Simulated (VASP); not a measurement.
# Li2S (Fm-3m) in VASP: notebook

Li2S is run at these levels: PBEsol; tasks: elastic constants.

All numbers are computed with VASP 6.6.1; they aren't measurements. Logs are shortened: lines on timing, memory, paths and dates and some standing lists are left out, and cuts for length are marked.

## (1) The cell of the first run

Symmetry: Fm-3m, No. 225, cubic system. Conventional cell: a = 5.239 Å, b = 5.239 Å, c = 5.239 Å, α = 90.00°, β = 90.00°, γ = 90.00°. Within 3.0 Å of Li (site symmetry -43m) lie 4 S at 2.27 Å and 6 Li at 2.62 Å. Within 3.0 Å of S (site symmetry m-3m) lie 8 Li at 2.27 Å.

## (2) Elastic constants, PBEsol

File INCAR:

```
PREC     = Accurate       # precision mode
ENCUT    = 750            # plane-wave cutoff, eV
EDIFF    = 1E-8           # SCF threshold, eV
ISMEAR   = 0              # smearing method
SIGMA    = 0.01           # smearing width, eV
LREAL    = False          # projectors in reciprocal space
LASPH    = True           # aspherical terms in the spheres
NELM     = 120            # most SCF steps
ALGO     = Normal         # electronic algorithm
ISIF     = 3              # what is computed and relaxed
LWAVE    = False          # write WAVECAR
LCHARG   = False          # write CHGCAR
GGA      = PS             # functional
NBANDS   = 13             # bands
IBRION   = 6              # ionic algorithm
NFREE    = 2            
POTIM    = 0.015          # step
NSW      = 1              # ionic steps
GGA_COMPAT= False
```

File KPOINTS:

```
regular mesh
0
Gamma
  8 8 8
```

File POSCAR:

```
Li2S
1.0
    0.0000000000      2.6196714069      2.6196714069
    2.6196714069      0.0000000000      2.6196714069
    2.6196714069      2.6196714069      0.0000000000
Li S
2 1
Direct
    0.2500000000      0.2500000000      0.2500000000
    0.7500000000      0.7500000000      0.7500000000
    0.0000000000      0.0000000000      0.0000000000
```

Potentials or basis: VASP PAW PBE potentials, release 64 (Li_sv, S).

Command:

```bash
$ cat potpaw_PBE.64/Li_sv/POTCAR potpaw_PBE.64/S/POTCAR > POTCAR
$ mpirun -np 1 vasp_std > vasp.out
```

OUTCAR:

```text
PREC = Accurate
   ENCUT = 750
   EDIFF = 1E-8
   ISMEAR = 0
   LREAL = False
   LASPH = True
   NELM = 120
   ISIF = 3
   GGA = PS
   IBRION = 6
   NFREE = 2
   POTIM = 0.015
   NSW = 1

 ion  position               nearest neighbor table
   1  0.250  0.250  0.250-   3 2.27   3 2.27   3 2.27   3 2.27
   2  0.750  0.750  0.750-   3 2.27   3 2.27   3 2.27   3 2.27
   3  0.000  0.000  0.000-   2 2.27   2 2.27   2 2.27   1 2.27   2 2.27   1 2.27   1 2.27   1 2.27

  LATTYP: Found a face centered cubic cell.
 ALAT       =     5.2393428138

  Lattice vectors:

 A1 = (   0.0000000000,   2.6196714069,   2.6196714069)
 A2 = (   2.6196714069,   0.0000000000,   2.6196714069)
 A3 = (   2.6196714069,   2.6196714069,   0.0000000000)

Analysis of symmetry for initial positions (statically):
=====================================================================
 Subroutine PRICEL returns:
 Original cell was already a primitive cell.

 Routine SETGRP: Setting up the symmetry group for a
 face centered cubic supercell.

 Subroutine GETGRP returns: Found 48 space group operations
 (whereof 48 operations were pure point group operations)
 out of a pool of 48 trial point group operations.

The static configuration has the point symmetry O_h .

Analysis of symmetry for dynamics (positions and initial velocities):
=====================================================================
 Subroutine PRICEL returns:
 Original cell was already a primitive cell.

 Routine SETGRP: Setting up the symmetry group for a
 face centered cubic supercell.

 Subroutine GETGRP returns: Found 48 space group operations
 (whereof 48 operations were pure point group operations)
 out of a pool of 48 trial point group operations.

The dynamic configuration has the point symmetry O_h .

 Subroutine INISYM returns: Found 48 space group operations
 (whereof 48 operations are pure point group operations),
 and found     1 'primitive' translations

----------------------------------------------------------------------------------------

                                     Primitive cell

  volume of cell :      35.9559

  direct lattice vectors                    reciprocal lattice vectors
     0.000000000  2.619671407  2.619671407    -0.190863632  0.190863632  0.190863632
     2.619671407  0.000000000  2.619671407     0.190863632 -0.190863632  0.190863632
     2.619671407  2.619671407  0.000000000     0.190863632  0.190863632 -0.190863632

  length of vectors
     3.704774833  3.704774833  3.704774833     0.330585508  0.330585508  0.330585508

  position of ions in fractional coordinates (direct lattice)
     0.250000000  0.250000000  0.250000000
     0.750000000  0.750000000  0.750000000
     0.000000000  0.000000000  0.000000000

  ion indices of the primitive-cell ions
   primitive index   ion index
                 1           1
                 2           2
                 3           3

----------------------------------------------------------------------------------------

 KPOINTS: regular mesh

Automatic generation of k-mesh.
 Grid dimensions read from file:
 generate k-points for:    8    8    8

 Generating k-lattice:

  Cartesian coordinates                     Fractional coordinates (reciprocal lattice)
    -0.023857954  0.023857954  0.023857954     0.125000000  0.000000000  0.000000000
     0.023857954 -0.023857954  0.023857954     0.000000000  0.125000000  0.000000000
[... 115 lines left out ...]
  -------------------------------------------------------------------------------------
  Total        3.4009911      3.4009911      3.4009911     -0.0000000      0.0000000     -0.0000000
  in kB      151.5463997    151.5463997    151.5463997     -0.0000000      0.0000000     -0.0000000
  external PRESSURE =     151.5463997 kB  Pullay stress =       0.0000000 kB
[... 92 lines left out ...]
  FREE ENERGIE OF THE ION-ELECTRON SYSTEM (eV)
  ---------------------------------------------------
  free  energy   TOTEN  =       -11.9523297319 eV

  energy  without entropy=      -11.9523297319  energy(sigma->0) =      -11.95232973

[... ionic steps 4 to 14 ...]

--------------------------------------- Ionic step       15  -------------------------------------------

 number of electron      11.9999998 magnetization

------------------------ aborting loop because EDIFF is reached ----------------------------------------
[... 69 lines left out ...]
--------------------------------------- Ionic step       17  -------------------------------------------

 number of electron      11.9999997 magnetization

 Free energy of the ion-electron system (eV)
  ---------------------------------------------------
  ext. energy  EPLUGINS =         0.00000000
  ---------------------------------------------------
  free energy    TOTEN  =       -12.00613092 eV

  energy without entropy =      -12.00613092  energy(sigma->0) =      -12.00613092

 E-fermi :   3.2805     XC(G=0):  -9.6339

 val. band max:        3.2160409557   @ k =   0.0000   0.0000   0.0000
 cond. band min:       6.1498868112   @ k =   0.5000   0.5000   0.0000
 fundamental gap:      2.9338458555
 Fermi energy:         3.2804598752

 k-point     1 :       0.0000    0.0000    0.0000
  band No.  band energies     occupation
      1     -39.9843      2.00000
      2     -39.8657      2.00000
      3      -8.5830      2.00000
      4       3.2151      2.00000
      5       3.2151      2.00000
      6       3.2160      2.00000
      7       8.7316      0.00000
      8       9.3542      0.00000
      9       9.3546      0.00000
     10       9.3546      0.00000
     11      14.9786      0.00000
     12      14.9804      0.00000
     13      16.7139      0.00000
[... 354 lines left out ...]
  band No.  band energies     occupation
      1     -39.9210      2.00000
      2     -39.9209      2.00000
      3      -7.8215      2.00000
      4      -0.2872      2.00000
      5       1.5254      2.00000
      6       1.8954      2.00000
      7       9.1745      0.00000
      8      10.4647      0.00000
      9      12.5117      0.00000
     10      13.1722      0.00000
     11      14.5934      0.00000
     12      16.3301      0.00000
     13      18.0790      0.00000

 [... further k-points ...]

------------------------ aborting loop because EDIFF is reached ----------------------------------------

  FORCE on cell =-STRESS in cart. coord.  units (eV):
  Direction    XX          YY          ZZ          XY          YZ          ZX
  --------------------------------------------------------------------------------------
  -------------------------------------------------------------------------------------
  Total        3.4007472      3.4041169      3.4041169      0.0000000      0.0000000     -0.0000000
  in kB      151.5355299    151.6856832    151.6856832      0.0000000      0.0000000     -0.0000000
  external PRESSURE =     151.6356321 kB  Pullay stress =       0.0000000 kB
[... 18 lines left out ...]
  FREE ENERGIE OF THE ION-ELECTRON SYSTEM (eV)
  ---------------------------------------------------
  free  energy   TOTEN  =       -12.0061309152 eV

  energy  without entropy=      -12.0061309152  energy(sigma->0) =      -12.00613092

 INTERNAL STRAIN TENSORS FROM STRAINED CELLS
 ============================================

 INTERNAL STRAIN TENSOR FOR ION    1 for displacements in x,y,z  (eV/Angst):
          X           Y           Z          XY          YZ          ZX
  --------------------------------------------------------------------------------
  x     0.00000    -0.00000     0.00000     0.00000    -4.69399    -0.00000
  y     0.00000    -0.00000     0.00000     0.00000    -0.00000    -4.69365
  z     0.00000    -0.00000    -0.00000    -4.69312    -0.00000    -0.00000

 INTERNAL STRAIN TENSORS FROM DISPLACED ATOMS
 ============================================

 INTERNAL STRAIN TENSOR FOR ION    1 for displacements in x,y,z  (eV/Angst):
          X           Y           Z          XY          YZ          ZX
  --------------------------------------------------------------------------------
  x     0.00000    -0.00000    -0.00000     0.00000    -4.68910     0.00000
  y     0.00000     0.00000     0.00000     0.00000     0.00000    -4.68910
  z    -0.00000    -0.00000     0.00000    -4.68910     0.00000     0.00000

 INTERNAL STRAIN TENSOR FOR ION    3 for displacements in x,y,z  (eV/Angst):
          X           Y           Z          XY          YZ          ZX
  --------------------------------------------------------------------------------
  x     0.00000     0.00000     0.00000     0.00000     0.00000     0.00000
  y     0.00000     0.00000     0.00000     0.00000     0.00000     0.00000
  z     0.00000     0.00000     0.00000     0.00000     0.00000     0.00000

 Eigenvectors and eigenvalues of the dynamical matrix
 ----------------------------------------------------

   1 f  =   15.251187 THz    95.826034 2PiTHz  508.724841 cm-1    63.073813 meV
             X         Y         Z           dx          dy          dz
      1.309836  1.309836  1.309836     0.706679    0.024603   -0.000000
      3.929507  3.929507  3.929507    -0.706679   -0.024603    0.000000
      0.000000  0.000000  0.000000    -0.000000   -0.000000    0.000000
[... 43 lines left out ...]
   9 f/i=    0.000294 THz     0.001850 2PiTHz    0.009820 cm-1     0.001217 meV
             X         Y         Z           dx          dy          dz
      1.309836  1.309836  1.309836    -0.025008   -0.233831   -0.311149
      3.929507  3.929507  3.929507    -0.025008   -0.233831   -0.311149
      0.000000  0.000000  0.000000    -0.053484   -0.500088   -0.665446

--------------------------------------------------------------------------------------------------------

 ELASTIC MODULI CONTR FROM IONIC RELAXATION (kBar)
 Direction    XX          YY          ZZ          XY          YZ          ZX
 --------------------------------------------------------------------------------
 XX          -0.0000     -0.0000     -0.0000     -0.0000     -0.0000      0.0000
 YY          -0.0000     -0.0000     -0.0000     -0.0000     -0.0000      0.0000
 ZZ          -0.0000     -0.0000     -0.0000      0.0000     -0.0000      0.0000
 XY          -0.0000     -0.0000      0.0000   -293.7144      0.0000     -0.0000
 YZ          -0.0000     -0.0000     -0.0000      0.0000   -293.7144      0.0000
 ZX           0.0000      0.0000      0.0000     -0.0000      0.0000   -293.7144
 --------------------------------------------------------------------------------

 TOTAL ELASTIC MODULI (kBar)
 Direction    XX          YY          ZZ          XY          YZ          ZX
 --------------------------------------------------------------------------------
 XX        1310.0983    564.0484    564.0484      0.0000     -0.0000     -0.0000
 YY         564.0484   1310.0983    564.0484      0.0000     -0.0000      0.0000
 ZZ         564.0484    564.0484   1310.0983     -0.0000      0.0000      0.0000
 XY           0.0000      0.0000     -0.0000    496.4453      0.0000     -0.0000
 YZ          -0.0000     -0.0000      0.0000      0.0000    496.4453      0.0000
 ZX          -0.0000      0.0000      0.0000     -0.0000      0.0000    496.4453
 --------------------------------------------------------------------------------
```

Run time: 19 min. Hardware: 1 thread of Oxide Virtual Turin-like, shared host; peak memory 0.3 GiB.

What came out:

- Elastic constants C11, C12, C44: 146, 72, 50 GPa
- Voigt bulk modulus: 96 GPa
- Highest phonon frequency at Γ, LO-TO splitting left out: 509 cm⁻¹

Phonon frequencies in cm⁻¹ (negative: imaginary):
| q point | frequencies |
| --- | --- |
| (0.000, 0.000, 0.000) | 0 0 0 486 486 486 509 509 509 |

Elastic tensor in Voigt notation (GPa, in the Cartesian axes of the cell as first typed):
```
146  72  72   0   0   0
 72 146  72   0   0   0
 72  72 146   0   0   0
  0   0   0  50   0   0
  0   0   0   0  50   0
  0   0   0   0   0  50
```

Clamped-ion elastic tensor (GPa):
```
146  72  72   0   0   0
 72 146  72   0   0   0
 72  72 146   0   0   0
  0   0   0  79   0   0
  0   0   0   0  79   0
  0   0   0   0   0  79
```

Pressure term: the cell is under a pressure of 15.2 GPa, the mean of the first three numbers on OUTCAR's first "in kB" line. By convention, VASP's IBRION = 6 tables give the curvature of the energy in logarithmic strain, while the moduli and stability follow from the slopes of stress against strain. In a stressed cell the two differ by the pressure in the nine constants of the upper-left block (C11, C12, …, C33). So 15.2 GPa was added to those nine, and the others, such as C44, are unchanged. That makes C11 146 GPa in place of 131, and the Voigt bulk modulus 96 GPa in place of 81. The table in the OUTCAR excerpt is as VASP printed it.

Caveat: the cell is under stress, which shifts elastic constants; the PAW data sets were made with another functional, which shifts forces and pressure a little.

(Continued in part 2 of 2.)
